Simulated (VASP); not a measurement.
Input of a VASP 6.6.1 run:

File INCAR:

```
SYSTEM = Bi5Au
PREC = Accurate
ENCUT = 520
EDIFF = 1E-6
ISMEAR = 0
SIGMA = 0.1
LREAL = .False.
LASPH = .True.
NELM = 80
ALGO = Fast
ISIF = 2
LWAVE = .False.
LCHARG = .True.
GGA = PE
LELF = .True.
LVHAR = .True.
ISYM = 0
NBANDS = 98
```

The input KPOINTS:

```
Automatic mesh
0
Gamma
  3 3 2
  0 0 0
```

File POSCAR:

```
Bi5Au
1.0
   -4.4354423231     -3.5217172943      2.7914532787
   -4.4348349405      2.7994498301     -3.5154971087
    1.1214804169     -6.7977307238     -6.8222210164
Au Bi
2 10
Direct
    0.1657121162      0.1663581068      0.6849980004
    0.6656881934      0.6623295064      0.9817333740
    0.6646246117      0.6666406064      0.6904359495
    0.1645689032      0.6667462967      0.6646800592
    0.6654947819      0.1668452165      0.6690545446
    0.6663449161      0.6617942077      0.2697757030
    0.1662669289      0.6662834605      0.3312895651
    0.6651328356      0.1624311769      0.3354554117
    0.1650519421      0.1669278944      0.3970140680
    0.1659036579      0.6618281192      0.9976976983
    0.6668350843      0.1619472954      0.0020742135
    0.1667793081      0.1620323449     -0.0237326232
```

Potentials or basis: VASP PAW PBE potentials, release 64 (Au, Bi_d).

Command:

```console
$ cat potpaw_PBE.64/Au/POTCAR potpaw_PBE.64/Bi_d/POTCAR > POTCAR
$ mpirun -np 1 vasp_std > vasp.out
```

(1) Predict the band gap on the k mesh.

(2) Estimate the largest force.

(3) Predict the pressure.

Results:

(1) zero (bands 86 and 87 overlap by 1.66 eV).

(2) 0.011 eV/Å.

(3) -0.1 GPa.

Caveat: spin-orbit coupling is left out, which moves the levels of the heavy elements.

Cost: the PBE single point behind this (12 atoms in its input) took 14 min of wall time on one MPI rank of Intel Xeon Platinum 8488C (Sapphire Rapids). The host was shared, so the time is rough.
